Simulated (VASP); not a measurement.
# SnO2 (P4_2/mnm) in VASP: a series of runs

The runs below take SnO2 through single point, with LDA.

Everything below comes from runs of VASP 6.6.1. Logs are shortened: lines on timing, memory, paths and dates and some standing lists are left out, and cuts for length are marked.

### 1 The cell of the first run

It takes space group P4_2/mnm (No. 136, tetragonal). Conventional cell: a = 4.770 Å, b = 4.770 Å, c = 3.210 Å, α = 90.00°, β = 90.00°, γ = 90.00°. Sn (site symmetry mmm) has 6 O at 2.07 Å within 2.7 Å. Within 2.7 Å of O (site symmetry m2m) lie 3 Sn at 2.07 Å and 1 O at 2.60 Å.

### 2 Single point, LDA

Contents of INCAR:

```
ALGO     = Normal         # electronic algorithm
EDIFF    = 1E-6           # SCF threshold, eV
ENCUT    = 600            # plane-wave cutoff, eV
GGA_COMPAT= False        
ISIF     = 2              # what is computed and relaxed
ISMEAR   = 0              # smearing method
LASPH    = True           # aspherical terms in the spheres
LCHARG   = True           # write CHGCAR
LELF     = True           # ELF
LREAL    = False          # projectors in reciprocal space
LVHAR    = True         
LWAVE    = False          # write WAVECAR
NBANDS   = 35             # bands
NELM     = 120            # most SCF steps
PREC     = Accurate       # precision mode
SIGMA    = 0.1            # smearing width, eV
```

Contents of KPOINTS:

```
k-points
0
Gamma
  4 4 6
```

Contents of POSCAR:

```
SnO2
1.0
    4.7700000000      0.0000000000      0.0000000000
    0.0000000000      4.7700000000      0.0000000000
    0.0000000000      0.0000000000      3.2100000000
Sn O
2 4
Direct
    0.0000000000      0.0000000000      0.0000000000
    0.5000000000      0.5000000000      0.5000000000
    0.3070000000      0.3070000000      0.0000000000
    0.6930000000      0.6930000000      0.0000000000
    0.1930000000      0.8070000000      0.5000000000
    0.8070000000      0.1930000000      0.5000000000
```

Potentials or basis: VASP PAW LDA potentials, release 64 (Sn_d, O).

The run is started by

```console
> cat potpaw_LDA.64/Sn_d/POTCAR potpaw_LDA.64/O/POTCAR > POTCAR
> mpirun -np 1 vasp_std > vasp.out
```

OUTCAR:

```text
EDIFF = 1E-6
   ENCUT = 600
   ISIF = 2
   ISMEAR = 0
   LASPH = True
   LREAL = False
   NELM = 120
   PREC = Accurate

 ion  position               nearest neighbor table
   1  0.000  0.000  0.000-   5 2.07   6 2.07   5 2.07   6 2.07   3 2.07   4 2.07   2 3.74   2 3.74
                             2 3.74   2 3.74   2 3.74   2 3.74   2 3.74   2 3.74
   2  0.500  0.500  0.500-   3 2.07   4 2.07   3 2.07   4 2.07   5 2.07   6 2.07   1 3.74   1 3.74
                             1 3.74   1 3.74   1 3.74   1 3.74   1 3.74   1 3.74
   3  0.307  0.307  0.000-   2 2.07   2 2.07   1 2.07
   4  0.693  0.693  0.000-   2 2.07   2 2.07   1 2.07
   5  0.193  0.807  0.500-   1 2.07   1 2.07   2 2.07
   6  0.807  0.193  0.500-   1 2.07   1 2.07   2 2.07

  LATTYP: Found a simple tetragonal cell.
 ALAT       =     4.7700000000
 C/A-ratio  =     0.6729559748

  Lattice vectors:

 A1 = (   4.7700000000,   0.0000000000,   0.0000000000)
 A2 = (   0.0000000000,   4.7700000000,   0.0000000000)
 A3 = (   0.0000000000,   0.0000000000,   3.2100000000)

Analysis of symmetry for initial positions (statically):
=====================================================================
 Subroutine PRICEL returns:
 Original cell was already a primitive cell.

 Routine SETGRP: Setting up the symmetry group for a
 simple tetragonal supercell.

 Subroutine GETGRP returns: Found 16 space group operations
 (whereof  8 operations were pure point group operations)
 out of a pool of 16 trial point group operations.

The static configuration has the point symmetry D_2h.
 The point group associated with its full space group is D_4h.

Analysis of symmetry for dynamics (positions and initial velocities):
=====================================================================
 Subroutine PRICEL returns:
 Original cell was already a primitive cell.

 Routine SETGRP: Setting up the symmetry group for a
 simple tetragonal supercell.

 Subroutine GETGRP returns: Found 16 space group operations
 (whereof  8 operations were pure point group operations)
 out of a pool of 16 trial point group operations.

The dynamic configuration has the point symmetry D_2h.
 The point group associated with its full space group is D_4h.

 Subroutine INISYM returns: Found 16 space group operations
 (whereof  8 operations are pure point group operations),
 and found     1 'primitive' translations

----------------------------------------------------------------------------------------

                                     Primitive cell

  volume of cell :      73.0368

  direct lattice vectors                    reciprocal lattice vectors
     4.770000000  0.000000000  0.000000000     0.209643606  0.000000000  0.000000000
     0.000000000  4.770000000  0.000000000     0.000000000  0.209643606  0.000000000
     0.000000000  0.000000000  3.210000000     0.000000000  0.000000000  0.311526480

  length of vectors
     4.770000000  4.770000000  3.210000000     0.209643606  0.209643606  0.311526480

  position of ions in fractional coordinates (direct lattice)
     0.000000000  0.000000000  0.000000000
     0.500000000  0.500000000  0.500000000
     0.307000000  0.307000000  0.000000000
     0.693000000  0.693000000  0.000000000
     0.193000000  0.807000000  0.500000000
     0.807000000  0.193000000  0.500000000

  ion indices of the primitive-cell ions
   primitive index   ion index
                 1           1
                 2           2
                 3           3
                 4           4
                 5           5
                 6           6

----------------------------------------------------------------------------------------

 KPOINTS: k-points

Automatic generation of k-mesh.
 Grid dimensions read from file:
 generate k-points for:    4    4    6

 Generating k-lattice:

  Cartesian coordinates                     Fractional coordinates (reciprocal lattice)
     0.052410901  0.000000000  0.000000000     0.250000000  0.000000000  0.000000000
     0.000000000  0.052410901  0.000000000     0.000000000  0.250000000  0.000000000
     0.000000000  0.000000000  0.051921080     0.000000000  0.000000000  0.166666667

  Length of vectors
     0.052410901  0.052410901  0.051921080

  Shift w.r.t. Gamma in fractional coordinates (k-lattice)
     0.000000000  0.000000000  0.000000000

 Subroutine IBZKPT returns following result:
 ===========================================

 Found     24 irreducible k-points:

 Following reciprocal coordinates:
            Coordinates               Weight
  0.000000  0.000000  0.000000      1.000000
  0.250000  0.000000  0.000000      4.000000
  0.500000  0.000000  0.000000      2.000000
  0.250000  0.250000  0.000000      4.000000
  0.500000  0.250000  0.000000      4.000000
  0.500000  0.500000  0.000000      1.000000
[... 16 lines left out ...]
  0.500000  0.250000  0.500000      4.000000
  0.500000  0.500000  0.500000      1.000000
   k-points           NKPTS =     24   k-points in BZ     NKDIM =     24   number of bands    NBANDS=     35
   number of dos      NEDOS =    301   number of ions     NIONS =      6
   total plane-waves  NPLWV =  44800
   dimension x,y,z NGX =    40 NGY =   40 NGZ =   28
   dimension x,y,z NGXF=    80 NGYF=   80 NGZF=   56
   ions per type =               2   4
   NGX,Y,Z   is equivalent  to a cutoff of  13.94, 13.94, 14.50 a.u.
   NGXF,Y,Z  is equivalent  to a cutoff of  27.88, 27.88, 29.00 a.u.
 SYSTEM =  unknown system
   PREC   = accura    normal or accurate (medium, high low for compatibility)
   ISTART =      0    job   : 0-new  1-cont  2-samecut
   ICHARG =      2    charge: 1-file 2-atom 10-const
   ISPIN  =      1    spin polarized calculation?
   LNONCOLLINEAR =      F non collinear calculations
   LSORBIT =      F    spin-orbit coupling
   LASPH  =      T    aspherical Exc in radial PAW
   ENCUT  =  600.0 eV  44.10 Ry    6.64 a.u.   9.53  9.53  6.41*2*pi/ulx,y,z
   NELM   =    120;   NELMIN=  2; NELMDL= -5     # of ELM steps
   EDIFF  = 0.1E-05   stopping-criterion for ELM
   LREAL  =      F    real-space projection
   EDIFFG = 0.1E-04   stopping-criterion for IOM
   NSW    =      0    number of steps for IOM
   IBRION =     -1    ionic relax: 0-MD 1-quasi-New 2-CG
   NFREE  =      0    steps in history (QN), initial steepest desc. (CG)
   ISIF   =      2    stress and relaxation
   ISYM   =      2    0-nonsym 1-usesym 2-fastsym
   POTIM  = 0.5000    time-step for ionic-motion
   TEBEG  =    0.0;   TEEND  =   0.0 temperature during run
   PSTRESS=    0.0 pullay stress
   NELECT =      52.0000    total number of electrons
   NUPDOWN=      -1.0000    fix difference up-down
   EMIN   =  10.00;   EMAX   =-10.00  energy-range for DOS
   EFERMI =   0.00;   METHOD = LEGACY
   ISMEAR =     0;   SIGMA  =   0.10  broadening in eV -4-tet -1-fermi 0-gaus
   EFERMI_NEDOS =   21; number of points for ismear=-14 and -15
   IALGO  =     38    algorithm
   IMIX   =      4    mixing-type and parameters
     AMIX     =   0.40;   BMIX     =  1.00
     AMIX_MAG =   1.60;   BMIX_MAG =  1.00
  volume/ion in A,a.u.               =      12.17        82.15
  Fermi-wavevector in a.u.,A,eV,Ry     =   1.461825  2.762448 29.074725  2.136932
  Thomas-Fermi vector in A             =   2.578111
   LORBIT       =      0    0 simple, 1 ext, 2 COOP (PROOUT), +10 PAW based schemes
   GGA     = CA    functional components
   LHFCALC =     F    Hartree Fock is set to
   AEXX    =    0.0000 exact exchange contribution
   IVDW    =     0    specifies the selected vdW correction
   LEPSILON=     F    determine dielectric tensor
   LRPA    =     F    only Hartree local field effects (RPA)
 non-spin polarized calculation
 Gauss-broadening in eV      SIGMA  =   0.10
  energy-cutoff  :      600.00
  volume of cell :       73.04
 maximum number of plane-waves:      2457
 NGX is ok and might be reduce to    40

 number of electron      52.0000006 magnetization

 Free energy of the ion-electron system (eV)
  ---------------------------------------------------
  ext. energy  EPLUGINS =         0.00000000
  ---------------------------------------------------
  free energy    TOTEN  =       -42.27171881 eV

  energy without entropy =      -42.27171881  energy(sigma->0) =      -42.27171881

 E-fermi :   6.1068     XC(G=0): -11.6909

 val. band max:        5.6197727738   @ k =   0.0000   0.0000   0.0000
 cond. band min:       6.5438803450   @ k =   0.0000   0.0000   0.0000
 fundamental gap:      0.9241075712
 Fermi energy:         6.1067795093

 k-point     1 :       0.0000    0.0000    0.0000
  band No.  band energies     occupation
      1     -15.3510      2.00000
      2     -14.6450      2.00000
      3     -14.3920      2.00000
      4     -14.3751      2.00000
      5     -14.3751      2.00000
      6     -14.2846      2.00000
[... 27 lines left out ...]
     34      17.2118      0.00000
     35      17.7807      0.00000

 k-point     2 :       0.2500    0.0000    0.0000
  band No.  band energies     occupation
      1     -15.2625      2.00000
      2     -14.7486      2.00000
      3     -14.3900      2.00000
      4     -14.3716      2.00000
      5     -14.3715      2.00000
      6     -14.3420      2.00000
[... 27 lines left out ...]
     34      17.3130      0.00000
     35      17.7246      0.00000

 k-point     3 :       0.5000    0.0000    0.0000
  band No.  band energies     occupation
      1     -15.0228      2.00000
      2     -15.0228      2.00000
      3     -14.3809      2.00000
      4     -14.3809      2.00000
      5     -14.3678      2.00000
      6     -14.3678      2.00000
[... 27 lines left out ...]
     34      17.6558      0.00000
     35      17.7295      0.00000

 k-point     4 :       0.2500    0.2500    0.0000
  band No.  band energies     occupation
      1     -15.2151      2.00000
      2     -14.8547      2.00000
      3     -14.3845      2.00000
      4     -14.3763      2.00000
      5     -14.3679      2.00000
      6     -14.3565      2.00000
[... 27 lines left out ...]
     34      17.3163      0.00000
     35      17.6125      0.00000

 k-point     5 :       0.5000    0.2500    0.0000
  band No.  band energies     occupation
      1     -15.0645      2.00000
      2     -15.0645      2.00000
      3     -14.3728      2.00000
      4     -14.3728      2.00000
      5     -14.3723      2.00000
      6     -14.3723      2.00000
[... 638 lines left out ...]
 k-point    22 :       0.2500    0.2500    0.5000
  band No.  band energies     occupation
      1     -15.2787      2.00000
      2     -15.1153      2.00000
      3     -14.6545      2.00000
      4     -14.3820      2.00000
      5     -14.2449      2.00000
      6     -14.2419      2.00000
[... 27 lines left out ...]
     34      17.2360      0.00000
     35      17.7643      0.00000

 k-point    23 :       0.5000    0.2500    0.5000
  band No.  band energies     occupation
      1     -15.2141      2.00000
      2     -15.2141      2.00000
      3     -14.5117      2.00000
      4     -14.5117      2.00000
      5     -14.2424      2.00000
      6     -14.2424      2.00000
[... 27 lines left out ...]
     34      16.7581      0.00000
     35      18.0529      0.00000

 k-point    24 :       0.5000    0.5000    0.5000
  band No.  band energies     occupation
      1     -15.1215      2.00000
      2     -15.1215      2.00000
      3     -14.6609      2.00000
      4     -14.6609      2.00000
      5     -14.2388      2.00000
      6     -14.2388      2.00000
[... 27 lines left out ...]
     34      16.3495      0.00000
     35      18.3992      0.00000

------------------------ aborting loop because EDIFF is reached ----------------------------------------

  FORCE on cell =-STRESS in cart. coord.  units (eV):
  Direction    XX          YY          ZZ          XY          YZ          ZX
  --------------------------------------------------------------------------------------
  -------------------------------------------------------------------------------------
  Total       -1.9275088     -1.9275088     -1.9339110      0.0000000      0.0000000      0.0000000
  in kB      -42.2829381    -42.2829381    -42.4233798      0.0000000      0.0000000      0.0000000
  external PRESSURE =     -42.3297520 kB  Pullay stress =       0.0000000 kB

 VOLUME and BASIS-vectors are now :
 -----------------------------------------------------------------------------
  energy-cutoff  :      600.00
  volume of cell :       73.04
      direct lattice vectors                 reciprocal lattice vectors
     4.770000000  0.000000000  0.000000000     0.209643606  0.000000000  0.000000000
     0.000000000  4.770000000  0.000000000     0.000000000  0.209643606  0.000000000
     0.000000000  0.000000000  3.210000000     0.000000000  0.000000000  0.311526480

 POSITION                                       TOTAL-FORCE (eV/Angst)
 -----------------------------------------------------------------------------------
      0.00000      0.00000      0.00000         0.000000      0.000000     -0.000000
      2.38500      2.38500      1.60500         0.000000      0.000000     -0.000000
      1.46439      1.46439      0.00000        -0.056069     -0.056069      0.000000
      3.30561      3.30561      0.00000         0.056069      0.056069     -0.000000
      0.92061      3.84939      1.60500         0.056069     -0.056069     -0.000000
      3.84939      0.92061      1.60500        -0.056069      0.056069     -0.000000
 -----------------------------------------------------------------------------------
    total drift:                                0.000000      0.000000     -0.000000

  FREE ENERGIE OF THE ION-ELECTRON SYSTEM (eV)
  ---------------------------------------------------
  free  energy   TOTEN  =       -42.2717188064 eV

  energy  without entropy=      -42.2717188064  energy(sigma->0) =      -42.27171881
```

Run time: 76 s. Hardware: 1 thread of Intel Xeon (Emerald Rapids), shared host; peak memory 0.2 GiB.

What came out:

- Free energy: -42.2717 eV
- Pressure: -4.2 GPa
- Largest force: 0.079 eV/Å
- Band gap on the k mesh: 0.92 eV

Forces in eV/Å, atoms in the order of the input:
```
Sn   0.000  0.000  0.000
Sn   0.000  0.000  0.000
O   -0.056 -0.056  0.000
O    0.056  0.056  0.000
O    0.056 -0.056  0.000
O   -0.056  0.056  0.000
```

Caveat: the cell stands under tension; spin-orbit coupling is left out, which moves the levels of the heavy elements.

### 3 Single point, LDA

This run uses another cell than the first one, of 11.84 Å³/atom.

Contents of INCAR:

```
SYSTEM = SnO2
ALGO = Normal ; EDIFF = 1E-6
ENCUT = 600 ; GGA = CA
GGA_COMPAT = .False. ; ISIF = 2
ISMEAR = 0 ; LASPH = .True.
LCHARG = .False. ; LREAL = .False.
LWAVE = .False. ; NBANDS = 35
NELM = 120 ; PREC = Accurate
SIGMA = 0.02
```

Contents of KPOINTS:

```
k-points
0
Gamma
  6 6 8
  0 0 0
```

Contents of POSCAR:

```
SnO2
1.0
    4.7201652081      0.0000000000      0.0000000000
    0.0000000000      4.7201652081      0.0000000000
    0.0000000000      0.0000000000      3.1887583095
Sn O
2 4
Direct
    0.0000000000      0.0000000000      0.0000000000
    0.5000000000      0.5000000000      0.5000000000
    0.3060745399      0.3060745399      0.0000000000
    0.6939254601      0.6939254601      0.0000000000
    0.1939254601      0.8060745399      0.5000000000
    0.8060745399      0.1939254601      0.5000000000
```

Potentials or basis: VASP PAW LDA potentials, release 64 (Sn_d, O).

The run is started by

```console
> cat potpaw_LDA.64/Sn_d/POTCAR potpaw_LDA.64/O/POTCAR > POTCAR
> mpirun -np 1 vasp_std > vasp.out
```

It took 2.4 min on 1 thread of Intel Xeon (Emerald Rapids), shared host; peak memory 0.25 GiB.

Results (log left out):

| Quantity | Value |
| --- | --- |
| Free energy | -42.2896 eV |
| Pressure | 1.2 GPa |
| Largest force | 0.026 eV/Å |
| Band gap on the k mesh | 1.21 eV |

Forces on the atoms (eV/Å):
```
Sn   0.000  0.000  0.000
Sn   0.000  0.000  0.000
O   -0.019 -0.019  0.000
O    0.019  0.019  0.000
O    0.019 -0.019  0.000
O   -0.019  0.019  0.000
```

Stress tensor (GPa, compression positive):
```
1.01 0.00 0.00
0.00 1.01 0.00
0.00 0.00 1.55
```

Levels at points of the mesh, in eV from the valence-band top:
```csv
k point,band 22,band 23,band 24,band 25,band 26,band 27,band 28,band 29,band 30,band 31
"(0.00, 0.00, 0.00)",-1.28,-1.28,-0.81,-0.81,0.00,1.21,5.98,6.09,6.09,10.12
"(0.50, 0.00, 0.00)",-2.04,-1.24,-1.24,-0.65,-0.65,4.37,4.37,6.84,6.84,10.85
"(0.50, 0.50, 0.00)",-2.07,-1.36,-1.36,-0.92,-0.92,4.76,4.76,7.34,7.34,10.85
"(0.00, 0.00, 0.50)",-2.71,-1.74,-1.74,-1.29,-1.29,6.09,6.09,9.55,9.55,10.41
"(0.50, 0.00, 0.50)",-1.79,-1.14,-1.14,-0.72,-0.72,6.38,6.38,7.92,7.92,10.78
"(0.50, 0.50, 0.50)",-2.44,-0.99,-0.99,-0.85,-0.85,4.74,4.74,8.65,8.65,10.78
```

Caveat: spin-orbit coupling is left out, which moves the levels of the heavy elements.
